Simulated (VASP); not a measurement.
# CdIr (P6/mmm) in VASP: relaxation of cell and atoms with PBE

Aim: the relaxation of cell and atoms of CdIr with PBE.

Everything below comes from runs of VASP 6.6.1. Logs are shortened: lines on timing, memory, paths and dates and some standing lists are left out, and cuts for length are marked.

### 1 The cell of the first run

Symmetry: P6/mmm, No. 191, hexagonal system. The conventional cell has a = 5.345 Å, b = 5.345 Å, c = 4.313 Å, α = 90.00°, β = 90.00°, γ = 120.00°. Cd (site symmetry mmm) has 6 Ir at 2.65 to 2.67 Å and 4 Cd at 2.67 Å within 3.5 Å. Ir (site symmetry 6/mmm) has 6 Cd at 2.67 Å within 3.5 Å. Within 3.5 Å of Ir (site symmetry -6m2) lie 6 Cd at 2.65 Å and 3 Ir at 3.09 Å.

### 2 Relaxation of cell and atoms, PBE

Input file INCAR:

```
SYSTEM = CdIr
  ALGO = Normal
  EDIFF = 1E-7
  EDIFFG = -0.04
  ENCUT = 630
  GGA = PE
  GGA_COMPAT = .FALSE.
  IBRION = 2
  ISIF = 3
  ISMEAR = 0
  LASPH = .TRUE.
  LCHARG = .FALSE.
  LREAL = .FALSE.
  LWAVE = .FALSE.
  NELM = 120
  NELMIN = 4
  NSW = 90
  PREC = Accurate
  SIGMA = 0.1
```

Input file KPOINTS:

```
k-points
0
G
  6 6 4
  0 0 0
```

Input file POSCAR:

```
CdIr
1.0
    5.3452985478      0.0000000000      0.0000000000
   -2.6726492739      4.6291643332      0.0000000000
    0.0000000000      0.0000000000      4.3126840556
Cd Ir
3 3
Direct
    0.5000000000      0.0000000000      0.0000000000
    0.5000000000      0.5000000000      0.0000000000
    0.0000000000      0.5000000000      0.0000000000
    0.0000000000      0.0000000000      0.0000000000
    0.3333333333      0.6666666667      0.5000000000
    0.6666666667      0.3333333333      0.5000000000
```

Potentials or basis: VASP PAW PBE potentials, release 64 (Cd_sv_GW, Ir_sv_GW).

On the command line:

```console
$ cat potpaw_PBE.64/Cd_sv_GW/POTCAR potpaw_PBE.64/Ir_sv_GW/POTCAR > POTCAR
$ mpirun -np 1 vasp_std > vasp.out
```

OUTCAR:

```text
SYSTEM = CdIr
   EDIFF = 1E-7
   EDIFFG = -0.04
   ENCUT = 630
   GGA = PE
   IBRION = 2
   ISIF = 3
   ISMEAR = 0
   LASPH = .TRUE.
   LREAL = .FALSE.
   NELM = 120
   NELMIN = 4
   NSW = 90
   PREC = Accurate

 ion  position               nearest neighbor table
   1  0.500  0.000  0.000-   5 2.65   6 2.65   5 2.65   6 2.65   4 2.67   4 2.67
   2  0.500  0.500  0.000-   5 2.65   6 2.65   5 2.65   6 2.65   4 2.67   4 2.67
   3  0.000  0.500  0.000-   5 2.65   6 2.65   5 2.65   6 2.65   4 2.67   4 2.67
   4  0.000  0.000  0.000-   2 2.67   3 2.67   3 2.67   2 2.67   1 2.67   1 2.67
   5  0.333  0.667  0.500-   1 2.65   1 2.65   3 2.65   3 2.65   2 2.65   2 2.65   6 3.09   6 3.09
                             6 3.09
   6  0.667  0.333  0.500-   1 2.65   1 2.65   3 2.65   3 2.65   2 2.65   2 2.65   5 3.09   5 3.09
                             5 3.09

  LATTYP: Found a hexagonal cell.
 ALAT       =     5.3452985478
 C/A-ratio  =     0.8068181818

  Lattice vectors:

 A1 = (   5.3452985478,   0.0000000000,   0.0000000000)
 A2 = (  -2.6726492739,   4.6291643332,   0.0000000000)
 A3 = (   0.0000000000,   0.0000000000,   4.3126840556)

Analysis of symmetry for initial positions (statically):
=====================================================================
 Subroutine PRICEL returns:
 Original cell was already a primitive cell.

 Routine SETGRP: Setting up the symmetry group for a
 hexagonal supercell.

 Subroutine GETGRP returns: Found 24 space group operations
 (whereof 24 operations were pure point group operations)
 out of a pool of 24 trial point group operations.

The static configuration has the point symmetry D_6h.

Analysis of symmetry for dynamics (positions and initial velocities):
=====================================================================
 Subroutine PRICEL returns:
 Original cell was already a primitive cell.

 Routine SETGRP: Setting up the symmetry group for a
 hexagonal supercell.

 Subroutine GETGRP returns: Found 24 space group operations
 (whereof 24 operations were pure point group operations)
 out of a pool of 24 trial point group operations.

The dynamic configuration has the point symmetry D_6h.

 Subroutine INISYM returns: Found 24 space group operations
 (whereof 24 operations are pure point group operations),
 and found     1 'primitive' translations

----------------------------------------------------------------------------------------

                                     Primitive cell

  volume of cell :     106.7142

  direct lattice vectors                    reciprocal lattice vectors
     5.345298548  0.000000000  0.000000000     0.187080290  0.108010856  0.000000000
[... 100 lines left out ...]
   PSTRESS=    0.0 pullay stress
   NELECT =     111.0000    total number of electrons
   NUPDOWN=      -1.0000    fix difference up-down
   EMIN   =  10.00;   EMAX   =-10.00  energy-range for DOS
   EFERMI =   0.00;   METHOD = LEGACY
   ISMEAR =     0;   SIGMA  =   0.10  broadening in eV -4-tet -1-fermi 0-gaus
   EFERMI_NEDOS =   21; number of points for ismear=-14 and -15
   IALGO  =     38    algorithm
   IMIX   =      4    mixing-type and parameters
     AMIX     =   0.40;   BMIX     =  1.00
     AMIX_MAG =   1.60;   BMIX_MAG =  1.00
  volume/ion in A,a.u.               =      17.79       120.02
  Fermi-wavevector in a.u.,A,eV,Ry     =   1.658728  3.134541 37.434763  2.751377
  Thomas-Fermi vector in A             =   2.746259
   LORBIT       =      0    0 simple, 1 ext, 2 COOP (PROOUT), +10 PAW based schemes
   GGA     = PE    functional components
   LHFCALC =     F    Hartree Fock is set to
   AEXX    =    0.0000 exact exchange contribution
   IVDW    =     0    specifies the selected vdW correction
   LEPSILON=     F    determine dielectric tensor
   LRPA    =     F    only Hartree local field effects (RPA)
 conjugate gradient relaxation of ions
 non-spin polarized calculation
 Gauss-broadening in eV      SIGMA  =   0.10
  energy-cutoff  :      630.00
  volume of cell :      106.71
 maximum number of plane-waves:      3870
 NGX is ok and might be reduce to    48

--------------------------------------- Ionic step        1  -------------------------------------------

 number of electron     110.9999988 magnetization

 Free energy of the ion-electron system (eV)
  ---------------------------------------------------
  ext. energy  EPLUGINS =         0.00000000
  ---------------------------------------------------
  free energy    TOTEN  =       -23.21244764 eV

  energy without entropy =      -23.18449751  energy(sigma->0) =      -23.19847257

------------------------ aborting loop because EDIFF is reached ----------------------------------------

  FORCE on cell =-STRESS in cart. coord.  units (eV):
  Direction    XX          YY          ZZ          XY          YZ          ZX
  --------------------------------------------------------------------------------------
  -------------------------------------------------------------------------------------
  Total       12.7068790     12.7068790     15.0458750      0.0000000      0.0000000      0.0000000
  in kB      190.7775513    190.7775513    225.8945863      0.0000000      0.0000000      0.0000000
  external PRESSURE =     202.4832296 kB  Pullay stress =       0.0000000 kB
[... 27 lines left out ...]
--------------------------------------- Ionic step        2  -------------------------------------------

 number of electron     110.9999968 magnetization

 E-fermi :   4.3154     XC(G=0): -10.7592

 val. band max:        4.3021605723   @ k =   0.1667   0.1667   0.2500
 cond. band min:       4.3341884068   @ k =   0.3333   0.3333   0.2500
 fundamental gap:      0.0320278345
 Fermi energy:         4.3154021152

 k-point     1 :       0.0000    0.0000    0.0000
  band No.  band energies     occupation
      1     -97.6763      2.00000
      2     -97.6723      2.00000
      3     -97.6723      2.00000
      4     -86.5917      2.00000
      5     -86.5905      2.00000
      6     -86.1206      2.00000
[... 1517 lines left out ...]
--------------------------------------- Ionic step        4  -------------------------------------------

 number of electron     110.9999991 magnetization

 Free energy of the ion-electron system (eV)
  ---------------------------------------------------
  ext. energy  EPLUGINS =         0.00000000
  ---------------------------------------------------
  free energy    TOTEN  =       -23.96990231 eV

  energy without entropy =      -23.93433183  energy(sigma->0) =      -23.95211707

 E-fermi :   6.3152     XC(G=0): -11.8225

 val. band max:        6.3007776712   @ k =   0.1667   0.1667   0.2500
 cond. band min:       6.3420083803   @ k =   0.3333   0.3333   0.2500
 fundamental gap:      0.0412307091
 Fermi energy:         6.3151558284

 k-point     1 :       0.0000    0.0000    0.0000
  band No.  band energies     occupation
      1     -95.9496      2.00000
      2     -95.9402      2.00000
      3     -95.9402      2.00000
      4     -84.8337      2.00000
      5     -84.8309      2.00000
      6     -84.2497      2.00000
[... 1471 lines left out ...]
  FREE ENERGIE OF THE ION-ELECTRON SYSTEM (eV)
  ---------------------------------------------------
  free  energy   TOTEN  =       -23.9699023108 eV

  energy  without entropy=      -23.9343318255  energy(sigma->0) =      -23.95211707

 reached required accuracy - stopping structural energy minimisation
```

CONTCAR:

```text
CdIr
   1.00000000000000
     5.5495165741728023    0.0000000000000000    0.0000000000000000
    -2.7747582870864012    4.8060223319487809   -0.0000000000000000
     0.0000000000000000    0.0000000000000000    4.5077800281484022
  Cd              Ir
     3     3
Direct
     0.5000000000000000    0.0000000000000000    0.0000000000000000
     0.5000000000000000    0.5000000000000000    0.0000000000000000
     0.0000000000000000    0.5000000000000000    0.0000000000000000
     0.0000000000000000    0.0000000000000000    0.0000000000000000
     0.3333333332999970    0.6666666667000030    0.5000000000000000
     0.6666666667000030    0.3333333332999970    0.5000000000000000

  0.00000000E+00  0.00000000E+00  0.00000000E+00
  0.00000000E+00  0.00000000E+00  0.00000000E+00
  0.00000000E+00  0.00000000E+00  0.00000000E+00
  0.00000000E+00  0.00000000E+00  0.00000000E+00
  0.00000000E+00  0.00000000E+00  0.00000000E+00
  0.00000000E+00  0.00000000E+00  0.00000000E+00
```

Wall time 28 min (1 thread of Intel Xeon Platinum 8488C (Sapphire Rapids), shared host); peak memory 0.41 GiB.

What came out:

```yaml
Free_energy: -23.9699 eV
Relaxed_volume: 20.04 Å³/atom
Relaxed_cell: a = 5.550 Å, b = 5.550 Å, c = 4.508 Å, α = 90.00°, β = 90.00°, γ = 120.00°
Space_group_after_relaxing_to_0.1_Å: P6/mmm (No. 191)
Energy_gained_by_relaxing: 126.2 meV/atom
Ionic_steps: 4
Pressure_after_relaxing: -0.1 GPa
Band_gap_on_the_k_mesh: zero (an odd number of electrons rules out a gap without spin polarisation)
```

The path:
| step | energy change (eV) | largest force (eV/Å) | pressure (GPa) | volume (Å³) |
| --- | --- | --- | --- | --- |
| 1 | 0.0000 | 0.0000 | 20.25 | 106.71 |
| 2 | 0.6869 | 0.0000 | -14.98 | 145.32 |
| 3 | -0.7558 | 0.0000 | -0.78 | 120.83 |
| 4 | -0.7575 | 0.0000 | -0.15 | 120.23 |

Final structure:
```cif
data_structure
_symmetry_space_group_name_H-M 'P 1'
_symmetry_Int_Tables_number 1
_cell_length_a 5.5495
_cell_length_b 5.5495
_cell_length_c 4.5078
_cell_angle_alpha 90.000
_cell_angle_beta 90.000
_cell_angle_gamma 120.000
_cell_volume 120.23
loop_
_atom_site_label
_atom_site_type_symbol
_atom_site_fract_x
_atom_site_fract_y
_atom_site_fract_z
_atom_site_occupancy
Cd1 Cd 0.50000 0.00000 0.00000 1
Cd2 Cd 0.50000 0.50000 0.00000 1
Cd3 Cd 0.00000 0.50000 0.00000 1
Ir1 Ir 0.00000 0.00000 0.00000 1
Ir2 Ir 0.33333 0.66667 0.50000 1
Ir3 Ir 0.66667 0.33333 0.50000 1
```

Caveat: the k points lie up to 0.35 Å⁻¹ apart in the final cell, too coarse for converged energies and pressures of a metal; spin-orbit coupling is left out, which moves the levels of the heavy elements.

The gap in the log of VASP goes by the Fermi energy; the results here count the filled bands.